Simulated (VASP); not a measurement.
# C in VASP: notebook

Runs on C. Level: PBE. Tasks: vibrations by perturbation theory.

Everything below comes from runs of VASP 6.6.1. Logs are shortened: lines on timing, memory, paths and dates and some standing lists are left out, and cuts for length are marked.

## (1) The cell of the first run

It takes space group Fmmm (No. 69, orthorhombic). Conventional cell: a = 2.466 Å, b = 4.272 Å, c = 8.565 Å, α = 90.00°, β = 90.00°, γ = 90.00°. C (site symmetry m2m) has 3 C at 1.42 Å within 1.9 Å.

## (2) Vibrations by perturbation theory, PBE (11.28 Å³/atom)

The input, INCAR:

```
SYSTEM = C
PREC = Accurate
ENCUT = 520
EDIFF = 1E-8
ISMEAR = -1
SIGMA = 0.15
LREAL = .FALSE.
LASPH = .TRUE.
NELM = 100
ALGO = Normal
ISIF = 2
LWAVE = .FALSE.
LCHARG = .FALSE.
GGA = PE
NBANDS = 16
IBRION = 8
NSW = 1
KPAR = 4
```

The input, KPOINTS:

```
regular mesh
0
G
  18 18 6
  0 0 0
```

The input, POSCAR:

```
C
1.0
    1.2332129559     -2.1359311246      0.0000000000
    1.2332129559      2.1359311246      0.0000000000
    0.0000000000      0.0000000000      8.5652408956
C
4
Direct
    0.0833318606      0.9166681394      0.7499949393
    0.5833318606      0.4166681394      0.2500050607
    0.9166681394      0.0833318606      0.2500050607
    0.4166681394      0.5833318606      0.7499949393
```

Potentials or basis: VASP PAW PBE potentials, release 64 (C).

The run is started by

```bash
$ cat potpaw_PBE.64/C/POTCAR > POTCAR
$ mpirun -np 4 vasp_std > vasp.out
```

OUTCAR:

```text
SYSTEM = C
   PREC = Accurate
   ENCUT = 520
   EDIFF = 1E-8
   ISMEAR = -1
   LREAL = .FALSE.
   LASPH = .TRUE.
   NELM = 100
   ISIF = 2
   GGA = PE
   IBRION = 8
   NSW = 1

 ion  position               nearest neighbor table
   1  0.083  0.917  0.750-   4 1.42   4 1.42   4 1.42
   2  0.583  0.417  0.250-   3 1.42   3 1.42   3 1.42
   3  0.917  0.083  0.250-   2 1.42   2 1.42   2 1.42
   4  0.417  0.583  0.750-   1 1.42   1 1.42   1 1.42

  LATTYP: Found a base centered orthorhombic cell.
 ALAT       =     2.4664259118
 B/A-ratio  =     1.7320050964
 C/A-ratio  =     3.4727339080

  Lattice vectors:

 A1 = (   1.2332129559,  -2.1359311246,   0.0000000000)
 A2 = (   1.2332129559,   2.1359311246,   0.0000000000)
 A3 = (   0.0000000000,   0.0000000000,   8.5652408956)

Analysis of symmetry for initial positions (statically):
=====================================================================
 Subroutine PRICEL returns:
 Original cell was already a primitive cell.

 Routine SETGRP: Setting up the symmetry group for a
 base centered orthorhombic supercell.

 Subroutine GETGRP returns: Found  8 space group operations
 (whereof  4 operations were pure point group operations)
 out of a pool of  8 trial point group operations.

The static configuration has the point symmetry C_2h.
 The point group associated with its full space group is D_2h.

Analysis of symmetry for dynamics (positions and initial velocities):
=====================================================================
 Subroutine PRICEL returns:
 Original cell was already a primitive cell.

 Routine SETGRP: Setting up the symmetry group for a
 base centered orthorhombic supercell.

 Subroutine GETGRP returns: Found  8 space group operations
 (whereof  4 operations were pure point group operations)
 out of a pool of  8 trial point group operations.

The dynamic configuration has the point symmetry C_2h.
 The point group associated with its full space group is D_2h.

 Subroutine INISYM returns: Found  8 space group operations
 (whereof  4 operations are pure point group operations),
 and found     1 'primitive' translations

----------------------------------------------------------------------------------------

                                     Primitive cell

  volume of cell :      45.1227

  direct lattice vectors                    reciprocal lattice vectors
     1.233212956 -2.135931125  0.000000000     0.405444978 -0.234089945  0.000000000
     1.233212956  2.135931125  0.000000000     0.405444978  0.234089945  0.000000000
     0.000000000  0.000000000  8.565240896     0.000000000  0.000000000  0.116750949

  length of vectors
     2.466377093  2.466377093  8.565240896     0.468170624  0.468170624  0.116750949

  position of ions in fractional coordinates (direct lattice)
     0.083331861  0.916668139  0.749994939
     0.583331861  0.416668139  0.250005061
     0.916668139  0.083331861  0.250005061
     0.416668139  0.583331861  0.749994939

  ion indices of the primitive-cell ions
   primitive index   ion index
[... 131 lines left out ...]

 k-point     1 :       0.0000    0.0000    0.0000
  band No.  band energies     occupation
      1     -16.7708      2.00000
      2     -16.7367      2.00000
      3      -5.0788      2.00000
      4      -4.6106      2.00000
      5      -0.2826      2.00000
      6      -0.2815      2.00000
[... 433 lines left out ...]
      3      -3.9485      2.00000
      4      -3.5055      2.00000
      5      -3.2868      2.00000
      6      -3.2816      2.00000
[... 8 lines left out ...]
     15      14.0561      0.00000
     16      14.1111      0.00000

 [... further k-points ...]

------------------------ aborting loop because EDIFF is reached ----------------------------------------

  FORCE on cell =-STRESS in cart. coord.  units (eV):
  Direction    XX          YY          ZZ          XY          YZ          ZX
  --------------------------------------------------------------------------------------
  -------------------------------------------------------------------------------------
  Total        0.1698993      0.1699278     -0.0042714      0.0000000     -0.0000000      0.0000000
  in kB        6.0326380      6.0336513     -0.1516664      0.0000000     -0.0000000      0.0000000
  external PRESSURE =       3.9715410 kB  Pullay stress =       0.0000000 kB

 VOLUME and BASIS-vectors are now :
 -----------------------------------------------------------------------------
  energy-cutoff  :      520.00
  volume of cell :       45.12
      direct lattice vectors                 reciprocal lattice vectors
     1.233212956 -2.135931125  0.000000000     0.405444978 -0.234089945  0.000000000
     1.233212956  2.135931125  0.000000000     0.405444978  0.234089945  0.000000000
     0.000000000  0.000000000  8.565240896     0.000000000  0.000000000  0.116750949

 POSITION                                       TOTAL-FORCE (eV/Angst)
 -----------------------------------------------------------------------------------
      1.23321      1.77995      6.42389         0.000000      0.000008      0.000001
      1.23321     -0.35598      2.14135         0.000000      0.000008     -0.000001
      1.23321     -1.77995      2.14135         0.000000     -0.000008     -0.000001
      1.23321      0.35598      6.42389         0.000000     -0.000008      0.000001
 -----------------------------------------------------------------------------------
    total drift:                               -0.000000      0.000000     -0.000000

  FREE ENERGIE OF THE ION-ELECTRON SYSTEM (eV)
  ---------------------------------------------------
  free  energy   TOTEN  =       -36.9078998347 eV

  energy  without entropy=      -36.9019904873  energy(sigma->0) =      -36.90494516

[... ionic steps 2 to 3 ...]

--------------------------------------- Ionic step        4  -------------------------------------------

------------------------ aborting loop because EDIFF is reached ----------------------------------------

--------------------------------------- Ionic step        5  -------------------------------------------

------------------------ aborting loop because EDIFF is reached ----------------------------------------

--------------------------------------- Ionic step        6  -------------------------------------------

 Free energy of the ion-electron system (eV)
  ---------------------------------------------------
  ---------------------------------------------------
  free energy    TOTEN  =        -0.14206890 eV

  energy without entropy =       -0.14206890

------------------------ aborting loop because EDIFF is reached ----------------------------------------

 INTERNAL STRAIN TENSOR  FOR ION    1  DIRECTION 3   (eV/Angst):
 -----------------------------------------------------------------------------
    -0.01848  0.00000  0.00000
     0.00000  0.01869 -0.00944
     0.00000 -0.00946 -0.00001

 INTERNAL STRAIN TENSOR FOR ION    4 for displacements in x,y,z  (eV/Angst):
          X           Y           Z          XY          YZ          ZX
  --------------------------------------------------------------------------------
  x     0.00000     0.00000     0.00000   -10.19127     0.00000    -0.00001
  y   -10.75551    10.75820     0.00292     0.00000     0.00002     0.00000
  z    -0.01848     0.01869    -0.00001     0.00000     0.00946     0.00000

 SECOND DERIVATIVES (NOT SYMMETRIZED)
 ------------------------------------
               1X          1Y          1Z          2X          2Y          2Z          3X          3Y          3Z          4X          4Y          4Z
  1X   -53.225091    0.000000    0.000000    0.146001    0.000000    0.000000   -0.155701    0.000000    0.000000   53.234791    0.000000    0.000000
  1Y     0.000000  -53.136160    0.000128    0.000000    0.063896   -0.000119    0.000000   -0.081263   -0.000097    0.000000   53.153527    0.000088
  1Z     0.000000   -0.000108  -16.737079    0.000000    0.000131    0.010060    0.000000   -0.000078    0.005200    0.000000    0.000055   16.721819
  2X     0.146001    0.000000    0.000000  -53.225091    0.000000    0.000000   53.234791    0.000000    0.000000   -0.155701    0.000000    0.000000
  2Y     0.000000    0.063896    0.000119    0.000000  -53.136160   -0.000128    0.000000   53.153527   -0.000088    0.000000   -0.081263    0.000097
  2Z     0.000000   -0.000131    0.010060    0.000000    0.000108  -16.737079    0.000000   -0.000055   16.721819    0.000000    0.000078    0.005200
  3X    -0.155701    0.000000    0.000000   53.234791    0.000000    0.000000  -53.225091    0.000000    0.000000    0.146001    0.000000    0.000000
  3Y     0.000000   -0.081263   -0.000097    0.000000   53.153527    0.000088    0.000000  -53.136160    0.000128    0.000000    0.063896   -0.000119
  3Z     0.000000   -0.000078    0.005200    0.000000    0.000055   16.721819    0.000000   -0.000108  -16.737079    0.000000    0.000131    0.010060
  4X    53.234791    0.000000    0.000000   -0.155701    0.000000    0.000000    0.146001    0.000000    0.000000  -53.225091    0.000000    0.000000
  4Y     0.000000   53.153527   -0.000088    0.000000   -0.081263    0.000097    0.000000    0.063896    0.000119    0.000000  -53.136160   -0.000128
  4Z     0.000000   -0.000055   16.721819    0.000000    0.000078    0.005200    0.000000   -0.000131    0.010060    0.000000    0.000108  -16.737079

 Eigenvectors and eigenvalues of the dynamical matrix
 ----------------------------------------------------

   1 f  =   46.608878 THz   292.852218 2PiTHz 1554.704826 cm-1   192.758745 meV
             X         Y         Z           dx          dy          dz
      1.233213  1.779949  6.423887    -0.500000   -0.000000    0.000000
      1.233213 -0.355982  2.141354     0.500000    0.000000   -0.000000
      1.233213 -1.779949  2.141354    -0.500000   -0.000000   -0.000000
      1.233213  0.355982  6.423887     0.500000    0.000000   -0.000000
[... 71 lines left out ...]
  12 f/i=    0.840695 THz     5.282245 2PiTHz   28.042580 cm-1     3.476835 meV
             X         Y         Z           dx          dy          dz
      1.233213  1.779949  6.423887    -0.000000   -0.500000    0.000001
      1.233213 -0.355982  2.141354     0.000000    0.500000    0.000001
      1.233213 -1.779949  2.141354     0.000000    0.500000   -0.000001
      1.233213  0.355982  6.423887    -0.000000   -0.500000   -0.000001

--------------------------------------------------------------------------------------------------------

 ELASTIC MODULI CONTR FROM IONIC RELAXATION (kBar)
 Direction    XX          YY          ZZ          XY          YZ          ZX
 --------------------------------------------------------------------------------
 XX        -156.3738    156.4308      0.0408     -0.0000     -0.0000      0.0000
 YY         156.4308   -156.4880     -0.0408      0.0000      0.0000     -0.0000
 ZZ           0.0408     -0.0408     -0.0000     -0.0000     -0.0000      0.0000
 XY          -0.0000      0.0000     -0.0000   -138.9565     -0.0000     -0.0000
 YZ          -0.0000      0.0000     -0.0000     -0.0000     -0.0004      0.0000
 ZX           0.0000     -0.0000      0.0000     -0.0000      0.0000     -0.0000
 --------------------------------------------------------------------------------
```

Run time: 15 min. Hardware: 4 MPI ranks of Oxide Virtual Turin-like, shared host; peak memory 1.1 GiB.

Results:

* Highest phonon frequency at Γ: 1555 cm⁻¹
* Most unstable mode: 28i cm⁻¹

Phonon frequencies in cm⁻¹ (negative: imaginary):
| q point | frequencies |
| --- | --- |
| (0.000, 0.000, 0.000) | -28 -21 0 0 0 26 870 870 1550 1550 1552 1555 |

Caveat: some modes are imaginary; this functional lacks dispersion, which binds layers or chains, so the pressure and a relaxed spacing across them are unreliable.

## (3) Vibrations by perturbation theory, PBE (11.74 Å³/atom)

This run uses another cell than the first one, of 11.74 Å³/atom.

The input, INCAR:

```
SYSTEM = C
  PREC = Accurate
  ENCUT = 520
  EDIFF = 1E-8
  ISMEAR = -1
  SIGMA = 0.15
  LREAL = .FALSE.
  LASPH = .TRUE.
  NELM = 80
  ALGO = Fast
  ISIF = 2
  LWAVE = .FALSE.
  LCHARG = .TRUE.
  GGA = PE
  NBANDS = 16
  IBRION = 8
  NSW = 1
  KPAR = 4
```

The input, KPOINTS:

```
Automatic mesh
0
G
  18 18 6
  0 0 0
```

The input, POSCAR:

```
C
1.0
    1.2333082113     -2.1361228533      0.0000000000
    1.2333082113      2.1361228533      0.0000000000
    0.0000000000      0.0000000000      8.9133539268
C
4
Direct
    0.0833323353      0.9166676647      0.7499097027
    0.5833323353      0.4166676647      0.2500902973
    0.9166676647      0.0833323353      0.2500902973
    0.4166676647      0.5833323353      0.7499097027
```

Potentials or basis: VASP PAW PBE potentials, release 64 (C).

The run is started by

```bash
$ cat potpaw_PBE.64/C/POTCAR > POTCAR
$ mpirun -np 4 vasp_std > vasp.out
```

OUTCAR:

```text
SYSTEM = C
   PREC = Accurate
   ENCUT = 520
   EDIFF = 1E-8
   ISMEAR = -1
   LREAL = .FALSE.
   LASPH = .TRUE.
   NELM = 80
   ISIF = 2
   GGA = PE
   IBRION = 8
   NSW = 1

 ion  position               nearest neighbor table
   1  0.083  0.917  0.750-   4 1.42   4 1.42   4 1.42
   2  0.583  0.417  0.250-   3 1.42   3 1.42   3 1.42
   3  0.917  0.083  0.250-   2 1.42   2 1.42   2 1.42
   4  0.417  0.583  0.750-   1 1.42   1 1.42   1 1.42

[... 738 lines left out ...]
  4Y     0.000000   53.152521   -0.000238    0.000000   -0.138956    0.000233    0.000000    0.130625    0.000242    0.000000  -53.144190   -0.000237
  4Z     0.000000   -0.000137   16.731384    0.000000    0.000114    0.004603    0.000000   -0.000209    0.007414    0.000000    0.000231  -16.743402

 Eigenvectors and eigenvalues of the dynamical matrix
 ----------------------------------------------------

   1 f  =   46.632069 THz   292.997933 2PiTHz 1555.478400 cm-1   192.854656 meV
             X         Y         Z           dx          dy          dz
      1.233308  1.780107  6.684211     0.500000    0.000000   -0.000000
      1.233308 -0.356016  2.229143    -0.500000   -0.000000   -0.000000
      1.233308 -1.780107  2.229143     0.500000    0.000000    0.000000
      1.233308  0.356016  6.684211    -0.500000   -0.000000   -0.000000
[... 71 lines left out ...]
  12 f/i=    0.582255 THz     3.658416 2PiTHz   19.421934 cm-1     2.408012 meV
             X         Y         Z           dx          dy          dz
      1.233308  1.780107  6.684211     0.000000   -0.500000    0.000001
      1.233308 -0.356016  2.229143     0.000000    0.500000    0.000001
      1.233308 -1.780107  2.229143     0.000000    0.500000   -0.000001
      1.233308  0.356016  6.684211     0.000000   -0.500000   -0.000001

--------------------------------------------------------------------------------------------------------

 ELASTIC MODULI CONTR FROM IONIC RELAXATION (kBar)
 Direction    XX          YY          ZZ          XY          YZ          ZX
 --------------------------------------------------------------------------------
 XX        -149.2791    149.2322     -0.0965      0.0000      0.0000     -0.0000
 YY         149.2322   -149.1875      0.0922     -0.0000     -0.0000      0.0000
 ZZ          -0.0965      0.0922     -0.0086      0.0000      0.0000     -0.0000
 XY           0.0000     -0.0000      0.0000   -133.5218     -0.0000      0.0000
 YZ           0.0000     -0.0000      0.0000     -0.0000     -0.0002      0.0000
 ZX          -0.0000      0.0000     -0.0000      0.0000      0.0000      0.0000
 --------------------------------------------------------------------------------
```

OSZICAR:

```text
N       E                     dE             d eps       ncg     rms          rms(c)
DAV:   1     0.482879470565E+02    0.48288E+02   -0.76249E+03 11688   0.891E+02
DAV:   2    -0.354957578359E+02   -0.83784E+02   -0.75817E+02 16112   0.192E+02
DAV:   3    -0.393703176770E+02   -0.38746E+01   -0.38464E+01 15768   0.402E+01
[... 69 lines left out ...]
RMM:   8    -0.142538986897E+00   -0.41542E-05   -0.59551E-08 30008   0.803E-04    0.676E-05
RMM:   9    -0.142538523774E+00    0.46312E-06   -0.52539E-08 32417   0.409E-04    0.244E-05
RMM:  10    -0.142538896041E+00   -0.37227E-06   -0.52173E-08 30984   0.339E-04    0.876E-06
RMM:  11    -0.142538825502E+00    0.70538E-07   -0.49052E-08 33711   0.319E-04    0.125E-06
RMM:  12    -0.142538825955E+00   -0.45225E-09   -0.57428E-08 34674   0.310E-04    0.726E-07
 Linear response finished
```

stdout:

```text
POSCAR found type information on POSCAR C
 POSCAR found :  1 types and       4 ions
 scaLAPACK will be used
 -----------------------------------------------------------------------------
|                                                                             |
|           W    W    AA    RRRRR   N    N  II  N    N   GGGG   !!!           |
|           W    W   A  A   R    R  NN   N  II  NN   N  G    G  !!!           |
[... 29 lines left out ...]
 Linear response progress:
 first order change of Fermi-energy  -0.13215E-03
 force on displaced ion       1 direction 1 : -53.254  -0.001  -0.000
 Linear response progress:
 first order change of Fermi-energy   0.60969E-01
 force on displaced ion       1 direction 2 :   0.000 -53.144   0.000
 Linear response progress:
 first order change of Fermi-energy   0.41316E-04
 force on displaced ion       1 direction 3 :   0.000  -0.000 -16.743
 Linear response finished
```

It took 13 min on 4 MPI ranks of Oxide Virtual Turin-like, shared host; peak memory 1.2 GiB.

Results:

```
Highest phonon frequency at Γ : 1555 cm⁻¹
```

Phonon frequencies in cm⁻¹ (negative: imaginary):
```
              q point                                   frequencies
(0.000, 0.000, 0.000)  -19 -10 0 0 0 23 871 871 1549 1550 1553 1555
```

Caveat: some modes are imaginary; this functional lacks dispersion, which binds layers or chains, so the pressure and a relaxed spacing across them are unreliable.

(Continued in part 2 of 2.)
